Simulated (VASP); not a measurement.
A run of VASP 6.6.1:

The input INCAR:

```
SYSTEM = Cm2Te
ALGO = Normal
EDIFF = 1E-7
ENCUT = 520
GGA = PS
ISIF = 2
ISMEAR = 0
ISPIN = 2
LASPH = .True.
LCHARG = .False.
LMAXMIX = 6
LORBIT = 11
LREAL = .False.
LWAVE = .False.
MAGMOM = 7.73 7.73 0
NBANDS = 32
NELM = 150
PREC = Accurate
SIGMA = 0.05
```

The input KPOINTS:

```
k-points
0
Gamma
  8 8 8
  0 0 0
```

File POSCAR:

```
Cm2Te
1.0
    0.0000000000      3.6132123834      3.6132123834
    3.6132123834      0.0000000000      3.6132123834
    3.6132123834      3.6132123834      0.0000000000
Cm Te
2 1
Direct
    0.2500000000      0.2500000000      0.2500000000
    0.7500000000      0.7500000000      0.7500000000
    0.0000000000      0.0000000000      0.0000000000
```

Potentials or basis: VASP PAW PBE potentials, release 64 (Cm, Te).

Launch:

```bash
$ cat potpaw_PBE.64/Cm/POTCAR potpaw_PBE.64/Te/POTCAR > POTCAR
$ mpirun -np 1 vasp_std > vasp.out
```

Hardware: 1 thread of Intel(R) Xeon(R) Platinum 8259CL CPU @ 2.50GHz (Skylake/Cascade Lake), with other jobs on the host.

Task: How long does it take, and how much memory?

Result: It took 6.4 min on 1 thread of Intel(R) Xeon(R) Platinum 8259CL CPU @ 2.50GHz (Skylake/Cascade Lake), with other jobs on the host, peak memory 0.39 GiB. Counts: scf iterations 27, k points 29.
